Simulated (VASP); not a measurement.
# MgO (Fm-3m) in VASP: a series of runs

MgO is run at these levels: r2SCAN+rVV10; tasks: relaxation of cell and atoms, single point.

All numbers are computed with VASP 6.6.1; they aren't measurements. Logs are shortened: lines on timing, memory, paths and dates and some standing lists are left out, and cuts for length are marked.

## (1) The cell of the first run

It takes space group Fm-3m (No. 225, cubic). Conventional cell: a = 4.048 Å, b = 4.048 Å, c = 4.048 Å, α = 90.00°, β = 90.00°, γ = 90.00°. Mg (site symmetry m-3m) has 6 O at 2.02 Å within 2.7 Å. Within 2.7 Å of O (site symmetry m-3m) lie 6 Mg at 2.02 Å.

## (2) Relaxation of cell and atoms, r2SCAN+rVV10, target pressure 22.6 GPa, at which the enthalpy is minimised

Contents of POSCAR:

```
MgO
1.0
    0.0000000000      2.0241014049      2.0241014049
    2.0241014049      0.0000000000      2.0241014049
    2.0241014049      2.0241014049      0.0000000000
Mg O
1 1
Direct
    0.0000000000      0.0000000000      0.0000000000
    0.5000000000      0.5000000000      0.5000000000
```

Contents of INCAR.step1:

```
ALGO = Normal
EDIFF = 1E-5
EDIFFG = -0.005
ENCUT = 660
GGA = PE
GGA_COMPAT = F
IBRION = 2
ISIF = 3
ISMEAR = 0
LASPH = T
LCHARG = F
LREAL = F
LWAVE = T
NELM = 120
NELMIN = 4
NSW = 100
PREC = Accurate
SIGMA = 0.02
```

Contents of INCAR.step2:

```
ALGO = Normal
BPARAM = 11.95
CPARAM = 0.0093
EDIFF = 1E-7
EDIFFG = -0.002
ENCUT = 660
GGA_COMPAT = F
IBRION = 2
ISIF = 3
ISMEAR = 0
ISTART = 1
IVDW_NL = 2
LASPH = T
LCHARG = F
LMIXTAU = T
LREAL = F
LUSE_VDW = T
LWAVE = F
METAGGA = R2SCAN
NELM = 120
NELMIN = 4
NSW = 100
PREC = Accurate
PSTRESS = 226.0
SIGMA = 0.02
```

Contents of KPOINTS:

```
k-points
0
Gamma
  10 10 10
```

Potentials or basis: VASP PAW PBE potentials, release 64 (Mg, O).

Started as:

```bash
cat potpaw_PBE.64/Mg/POTCAR potpaw_PBE.64/O/POTCAR > POTCAR
cp INCAR.step1 INCAR
mpirun -np 1 vasp_std > vasp.out
cp INCAR.step2 INCAR
mpirun -np 1 vasp_std > vasp.out
```

OUTCAR:

```text
BPARAM = 11.95
   EDIFF = 1E-7
   EDIFFG = -0.002
   ENCUT = 660
   IBRION = 2
   ISIF = 3
   ISMEAR = 0
   ISTART = 1
   IVDW_NL = 2
   LASPH = T
   LREAL = F
   METAGGA = R2SCAN
   NELM = 120
   NELMIN = 4
   NSW = 100
   PREC = Accurate
   PSTRESS = 226.0

 ion  position               nearest neighbor table
   1  0.000  0.000  0.000-   2 2.02   2 2.02   2 2.02   2 2.02   2 2.02   2 2.02
   2  0.500  0.500  0.500-   1 2.02   1 2.02   1 2.02   1 2.02   1 2.02   1 2.02

  LATTYP: Found a face centered cubic cell.
 ALAT       =     4.0482028098

  Lattice vectors:

 A1 = (   0.0000000000,   2.0241014049,   2.0241014049)
 A2 = (   2.0241014049,   0.0000000000,   2.0241014049)
 A3 = (   2.0241014049,   2.0241014049,   0.0000000000)

Analysis of symmetry for initial positions (statically):
=====================================================================
 Subroutine PRICEL returns:
 Original cell was already a primitive cell.

 Routine SETGRP: Setting up the symmetry group for a
 face centered cubic supercell.

 Subroutine GETGRP returns: Found 48 space group operations
 (whereof 48 operations were pure point group operations)
 out of a pool of 48 trial point group operations.

The static configuration has the point symmetry O_h .

Analysis of symmetry for dynamics (positions and initial velocities):
=====================================================================
 Subroutine PRICEL returns:
 Original cell was already a primitive cell.

 Routine SETGRP: Setting up the symmetry group for a
 face centered cubic supercell.

 Subroutine GETGRP returns: Found 48 space group operations
 (whereof 48 operations were pure point group operations)
 out of a pool of 48 trial point group operations.

The dynamic configuration has the point symmetry O_h .

 Subroutine INISYM returns: Found 48 space group operations
 (whereof 48 operations are pure point group operations),
 and found     1 'primitive' translations

----------------------------------------------------------------------------------------

                                     Primitive cell

  volume of cell :      16.5854

  direct lattice vectors                    reciprocal lattice vectors
     0.000000000  2.024101405  2.024101405    -0.247023197  0.247023197  0.247023197
     2.024101405  0.000000000  2.024101405     0.247023197 -0.247023197  0.247023197
     2.024101405  2.024101405  0.000000000     0.247023197  0.247023197 -0.247023197

  length of vectors
     2.862511658  2.862511658  2.862511658     0.427856728  0.427856728  0.427856728

  position of ions in fractional coordinates (direct lattice)
     0.000000000  0.000000000  0.000000000
     0.500000000  0.500000000  0.500000000

  ion indices of the primitive-cell ions
   primitive index   ion index
                 1           1
                 2           2

----------------------------------------------------------------------------------------

 KPOINTS: k-points

Automatic generation of k-mesh.
 Grid dimensions read from file:
 generate k-points for:   10   10   10

 Generating k-lattice:

  Cartesian coordinates                     Fractional coordinates (reciprocal lattice)
    -0.024702320  0.024702320  0.024702320     0.100000000  0.000000000  0.000000000
     0.024702320 -0.024702320  0.024702320     0.000000000  0.100000000  0.000000000
     0.024702320  0.024702320 -0.024702320     0.000000000  0.000000000  0.100000000

  Length of vectors
     0.042785673  0.042785673  0.042785673

  Shift w.r.t. Gamma in fractional coordinates (k-lattice)
     0.000000000  0.000000000  0.000000000

 Subroutine IBZKPT returns following result:
 ===========================================

 Found     47 irreducible k-points:

 Following reciprocal coordinates:
            Coordinates               Weight
  0.000000  0.000000  0.000000      1.000000
  0.100000  0.000000  0.000000      8.000000
  0.200000  0.000000  0.000000      8.000000
  0.300000  0.000000  0.000000      8.000000
  0.400000  0.000000  0.000000      8.000000
  0.500000  0.000000  0.000000      4.000000
[... 16 lines left out ...]
  0.300000  0.300000  0.000000      6.000000
  0.400000  0.300000  0.000000     24.000000
 [... further k-points ...]
   k-points           NKPTS =     47   k-points in BZ     NKDIM =     47   number of bands    NBANDS=      8
   number of dos      NEDOS =    301   number of ions     NIONS =      2
   total plane-waves  NPLWV =  13824
   dimension x,y,z NGX =    24 NGY =   24 NGZ =   24
   dimension x,y,z NGXF=    48 NGYF=   48 NGZF=   48
   ions per type =               1   1
   NGX,Y,Z   is equivalent  to a cutoff of  13.94, 13.94, 13.94 a.u.
   NGXF,Y,Z  is equivalent  to a cutoff of  27.88, 27.88, 27.88 a.u.
 SYSTEM =  unknown system
   PREC   = accura    normal or accurate (medium, high low for compatibility)
   ISTART =      1    job   : 0-new  1-cont  2-samecut
   ICHARG =      0    charge: 1-file 2-atom 10-const
   ISPIN  =      1    spin polarized calculation?
   LNONCOLLINEAR =      F non collinear calculations
   LSORBIT =      F    spin-orbit coupling
   LASPH  =      T    aspherical Exc in radial PAW
   ENCUT  =  660.0 eV  48.51 Ry    6.96 a.u.   6.00  6.00  6.00*2*pi/ulx,y,z
   NELM   =    120;   NELMIN=  4; NELMDL=  0     # of ELM steps
   EDIFF  = 0.1E-06   stopping-criterion for ELM
   LREAL  =      F    real-space projection
   EDIFFG = -.2E-02   stopping-criterion for IOM
   NSW    =    100    number of steps for IOM
   IBRION =      2    ionic relax: 0-MD 1-quasi-New 2-CG
   NFREE  =      1    steps in history (QN), initial steepest desc. (CG)
   ISIF   =      3    stress and relaxation
   ISYM   =      2    0-nonsym 1-usesym 2-fastsym
   POTIM  = 0.5000    time-step for ionic-motion
   TEBEG  =    0.0;   TEEND  =   0.0 temperature during run
   PSTRESS=  226.0 pullay stress
   NELECT =       8.0000    total number of electrons
   NUPDOWN=      -1.0000    fix difference up-down
   EMIN   =  10.00;   EMAX   =-10.00  energy-range for DOS
   EFERMI =   0.00;   METHOD = LEGACY
   ISMEAR =     0;   SIGMA  =   0.02  broadening in eV -4-tet -1-fermi 0-gaus
   EFERMI_NEDOS =   21; number of points for ismear=-14 and -15
   IALGO  =     38    algorithm
   IMIX   =      4    mixing-type and parameters
     AMIX     =   0.40;   BMIX     =  1.00
     AMIX_MAG =   1.60;   BMIX_MAG =  1.00
  volume/ion in A,a.u.               =       8.29        55.96
  Fermi-wavevector in a.u.,A,eV,Ry     =   1.283894  2.426208 22.427629  1.648384
  Thomas-Fermi vector in A             =   2.416120
   LORBIT       =      0    0 simple, 1 ext, 2 COOP (PROOUT), +10 PAW based schemes
   METAGGA = R2SCAN    functional components
   LHFCALC =     F    Hartree Fock is set to
   AEXX    =    0.0000 exact exchange contribution
   IVDW_NL    =     2    kernel type
   BPARAM     =11.9500
   IVDW    =     0    specifies the selected vdW correction
   LEPSILON=     F    determine dielectric tensor
   LRPA    =     F    only Hartree local field effects (RPA)
 conjugate gradient relaxation of ions
 non-spin polarized calculation
 Gauss-broadening in eV      SIGMA  =   0.02
  energy-cutoff  :      660.00
  volume of cell :       16.59
 maximum number of plane-waves:       648
   NGX = 11   NGY = 11   NGZ = 11

--------------------------------------- Ionic step        1  -------------------------------------------

 number of electron       7.9999999 magnetization

 Free energy of the ion-electron system (eV)
  ---------------------------------------------------
  ext. energy  EPLUGINS =         0.00000000
  ---------------------------------------------------
  free energy    TOTEN  =       -15.78560629 eV

  energy without entropy =      -15.78560629  energy(sigma->0) =      -15.78560629

------------------------ aborting loop because EDIFF is reached ----------------------------------------

  FORCE on cell =-STRESS in cart. coord.  units (eV):
  Direction    XX          YY          ZZ          XY          YZ          ZX
  --------------------------------------------------------------------------------------
  -------------------------------------------------------------------------------------
  Total        2.2032636      2.2032636      2.2032636      0.0000000     -0.0000000      0.0000000
  in kB      212.8385314    212.8385314    212.8385314      0.0000000     -0.0000000      0.0000000
  external PRESSURE =     -13.1614686 kB  Pullay stress =     226.0000000 kB

 VOLUME and BASIS-vectors are now :
 -----------------------------------------------------------------------------
  energy-cutoff  :      660.00
  volume of cell :       16.59
      direct lattice vectors                 reciprocal lattice vectors
     0.000000000  2.024101405  2.024101405    -0.247023197  0.247023197  0.247023197
     2.024101405  0.000000000  2.024101405     0.247023197 -0.247023197  0.247023197
     2.024101405  2.024101405  0.000000000     0.247023197  0.247023197 -0.247023197
[... 46 lines left out ...]
  FREE ENERGIE OF THE ION-ELECTRON SYSTEM (eV)
  ---------------------------------------------------
  free  energy   TOTEN  =       -15.7626481425 eV

  energy  without entropy=      -15.7626481425  energy(sigma->0) =      -15.76264814

  enthalpy is  TOTEN    =       -13.4461295477 eV   P V=        2.3165185948

--------------------------------------- Ionic step        3  -------------------------------------------

 number of electron       7.9999999 magnetization

 Free energy of the ion-electron system (eV)
  ---------------------------------------------------
  ext. energy  EPLUGINS =         0.00000000
  ---------------------------------------------------
  free energy    TOTEN  =       -15.77410497 eV

  energy without entropy =      -15.77410497  energy(sigma->0) =      -15.77410497

 E-fermi :   3.8506     XC(G=0): -12.2871

 val. band max:        3.7406286884   @ k =   0.0000   0.0000   0.0000
 cond. band min:      10.6621856671   @ k =   0.0000   0.0000   0.0000
 fundamental gap:      6.9215569787
 Fermi energy:         3.8505868226

 k-point     1 :       0.0000    0.0000    0.0000
  band No.  band energies     occupation
      1     -15.1468      2.00000
      2       3.7406      2.00000
      3       3.7406      2.00000
      4       3.7406      2.00000
      5      10.6622      0.00000
      6      21.2632      0.00000
      7      21.2632      0.00000
      8      21.2632      0.00000

 k-point     2 :       0.1000    0.0000    0.0000
  band No.  band energies     occupation
      1     -15.0182      2.00000
      2       3.0727      2.00000
      3       3.6542      2.00000
      4       3.6542      2.00000
      5      11.2732      0.00000
      6      19.9816      0.00000
      7      21.5643      0.00000
      8      21.5643      0.00000
[... 221 lines left out ...]
 k-point    23 :       0.3000    0.3000    0.0000
  band No.  band energies     occupation
      1     -13.9414      2.00000
      2       0.2254      2.00000
      3       2.6475      2.00000
      4       2.6475      2.00000
      5      15.0021      0.00000
      6      15.3278      0.00000
      7      20.8054      0.00000
      8      24.5014      0.00000

 k-point    24 :       0.4000    0.3000    0.0000
  band No.  band energies     occupation
      1     -13.6380      2.00000
      2      -0.2860      2.00000
      3       2.2255      2.00000
      4       2.4735      2.00000
      5      14.9552      0.00000
      6      15.9341      0.00000
      7      19.9173      0.00000
      8      24.9234      0.00000

 [... further k-points ...]
[... 5 lines left out ...]
  --------------------------------------------------------------------------------------
  -------------------------------------------------------------------------------------
  Total        2.3290466      2.3290466      2.3290466      0.0000000     -0.0000000     -0.0000000
  in kB      226.1346170    226.1346170    226.1346170      0.0000000     -0.0000000     -0.0000000
  external PRESSURE =       0.1346170 kB  Pullay stress =     226.0000000 kB

 VOLUME and BASIS-vectors are now :
 -----------------------------------------------------------------------------
  energy-cutoff  :      660.00
  volume of cell :       16.50
      direct lattice vectors                 reciprocal lattice vectors
     0.000000000  2.020678579  2.020678579    -0.247441629  0.247441629  0.247441629
     2.020678579 -0.000000000  2.020678579     0.247441629 -0.247441629  0.247441629
     2.020678579  2.020678579  0.000000000     0.247441629  0.247441629 -0.247441629

 POSITION                                       TOTAL-FORCE (eV/Angst)
 -----------------------------------------------------------------------------------
      0.00000      0.00000      0.00000         0.000000      0.000000      0.000000
      2.02068      2.02068      2.02068        -0.000000     -0.000000     -0.000000
 -----------------------------------------------------------------------------------
    total drift:                               -0.000000     -0.000000      0.000000

  FREE ENERGIE OF THE ION-ELECTRON SYSTEM (eV)
  ---------------------------------------------------
  free  energy   TOTEN  =       -15.7741049668 eV

  energy  without entropy=      -15.7741049668  energy(sigma->0) =      -15.77410497

  enthalpy is  TOTEN    =       -13.4464448515 eV   P V=        2.3276601154

 reached required accuracy - stopping structural energy minimisation
```

Wall time 3.2 min (1 thread of Intel Xeon (Emerald Rapids), shared host); peak memory 0.22 GiB.

What came out:

```yaml
Free_energy: -15.7741 eV
Relaxed_volume: 8.25 Å³/atom
Relaxed_cell: a = 2.858 Å, b = 2.858 Å, c = 2.858 Å, α = 60.00°, β = 60.00°, γ = 60.00°
Space_group_after_relaxing_to_0.1_Å: Fm-3m (No. 225)
Energy_change_on_relaxing_the_run_minimises_the_enthalpy: +5.8 meV/atom
Ionic_steps: 3
Pressure_after_relaxing: 22.6 GPa
Band_gap_on_the_k_mesh: 6.92 eV
```

Step by step:
```csv
step,energy change (eV),largest force (eV/Å),pressure (GPa),volume (Å³)
1,0.0000,0.0000,21.28,16.59
2,0.0230,0.0000,23.89,16.42
3,0.0115,0.0000,22.61,16.50
```

Final structure:
```
CELL_PARAMETERS angstrom
0.00000 2.02068 2.02068
2.02068 0.00000 2.02068
2.02068 2.02068 0.00000
ATOMIC_POSITIONS crystal
Mg 0.00000 0.00000 0.00000
O 0.50000 0.50000 0.50000
```

Levels at points of the mesh, in eV from the valence-band top:
| k point | band 2 | band 3 | band 4 | band 5 | band 6 | band 7 |
| --- | --- | --- | --- | --- | --- | --- |
| (0.00, 0.00, 0.00) | 0.00 | 0.00 | 0.00 | 6.92 | 17.52 | 17.52 |
| (0.50, 0.00, 0.00) | -5.21 | -0.83 | -0.83 | 9.61 | 15.29 | 18.74 |
| (0.50, 0.50, 0.00) | -4.65 | -1.56 | -1.56 | 10.13 | 12.50 | 15.71 |

Caveat: the cell is relaxed towards a set pressure, so the run minimises the enthalpy, not the energy; the PAW data sets were made with another functional, which shifts forces and pressure a little.

## (3) Single point, r2SCAN+rVV10

POSCAR is that of step 2.

Contents of INCAR.step1:

```
  ALGO = Normal
  EDIFF = 1E-5
  ENCUT = 660
  GGA = PE
  GGA_COMPAT = False
  ISMEAR = 0
  LASPH = True
  LCHARG = False
  LREAL = False
  LWAVE = True
  NBANDS = 11
  NELM = 120
  PREC = Accurate
  SIGMA = 0.02
```

Contents of INCAR.step2:

```
  ALGO = Normal
  BPARAM = 11.95
  CPARAM = 0.0093
  EDIFF = 1E-6
  ENCUT = 660
  GGA_COMPAT = False
  ISIF = 2
  ISMEAR = 0
  ISTART = 1
  IVDW_NL = 2
  LASPH = True
  LCHARG = True
  LELF = True
  LMIXTAU = True
  LREAL = False
  LUSE_VDW = True
  LVHAR = True
  LWAVE = False
  METAGGA = R2SCAN
  NBANDS = 11
  NELM = 120
  PREC = Accurate
  SIGMA = 0.02
```

KPOINTS is that of step 2.

Potentials or basis: VASP PAW PBE potentials, release 64 (Mg, O).

Started as:

```bash
cat potpaw_PBE.64/Mg/POTCAR potpaw_PBE.64/O/POTCAR > POTCAR
cp INCAR.step1 INCAR
mpirun -np 1 vasp_std > vasp.out
cp INCAR.step2 INCAR
mpirun -np 1 vasp_std > vasp.out
```

It took 55 s on 1 thread of Intel Xeon (Emerald Rapids), shared host; peak memory 0.22 GiB.

Results (log left out):

| Quantity | Value |
| --- | --- |
| Free energy | -15.7856 eV |
| Pressure | 21.3 GPa |
| Band gap on the k mesh | 6.86 eV |

Levels at points of the mesh, in eV from the valence-band top:
| k point | band 2 | band 3 | band 4 | band 5 | band 6 | band 7 |
| --- | --- | --- | --- | --- | --- | --- |
| (0.00, 0.00, 0.00) | 0.00 | 0.00 | 0.00 | 6.86 | 17.49 | 17.49 |
| (0.50, 0.00, 0.00) | -5.19 | -0.82 | -0.82 | 9.58 | 15.23 | 18.69 |
| (0.50, 0.50, 0.00) | -4.63 | -1.55 | -1.55 | 10.12 | 12.44 | 15.64 |

Caveat: the cell stands under pressure; the PAW data sets were made with another functional, which shifts forces and pressure a little.
